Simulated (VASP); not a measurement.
**LaP: electric field gradients with LDA**

LaP:

```
La P
1.0
     0.00000    3.01250    2.98238
     3.01250    0.00000    2.98238
     3.01250    3.01250    0.00000
La P
1 1
Cartesian
  0.0000 0.0000 0.0000
  3.0125 3.0125 2.9824
```

This cell differs from its parent crystal: zz strain of -1 %.

* Program: VASP 6.6.1
* Task: electric field gradients
* Functional: LDA
* Potentials or basis: VASP PAW LDA potentials, release 64 (La, P)
* Cutoff: 520 eV
* k mesh: 10 × 10 × 10
* Occupations: fermi-dirac, width 0.03 eV
* Spin: no spin polarisation
* Dipole correction: no
* Further INCAR settings: ALGO = Normal; EDIFF = 1e-08; NBANDS = 15

```yaml
Pressure: -2.5 GPa
Band_gap_on_the_k_mesh: zero (bands 8 and 9 overlap by 0.23 eV)
Largest_electric_field_gradient_by_atom: La -15.3; P -3.2 V/Å²
```

Stress tensor (GPa, compression positive):
```
-3.01  0.00  0.00
 0.00 -3.01  0.00
 0.00  0.00 -1.61
```

Levels at points of the mesh, in eV from the Fermi level:
```tsv
k point	band 6	band 7	band 8	band 9	band 10	band 11
(0.00, 0.00, 0.00)	0.11	0.11	0.14	1.72	1.72	1.80
(0.50, 0.00, 0.00)	-3.07	-1.66	-1.66	2.41	2.69	2.69
(0.50, 0.50, 0.00)	-0.77	-0.16	-0.09	-0.09	2.82	2.86
(0.50, 0.00, 0.50)	-0.85	-0.16	-0.09	-0.04	2.83	2.87
```

Electric field gradients, principal values (V/Å²):
```csv
atom,least,middle,greatest (by size)
1 La,7.637,7.637,-15.274
2 P,1.583,1.584,-3.167
```

Wall time 66 s on 1 thread of Intel Xeon 8481C, on a shared host, peak memory 0.24 GiB.

Caveat: the cell differs from its parent crystal (zz strain of -1 %); semilocal functionals underestimate gaps, and a narrow one can read as zero; without QUAD_EFG the Cq values of the log hold for a quadrupole moment of 1 mb, not for the nuclei; spin-orbit coupling is left out, which moves the levels of the heavy elements.
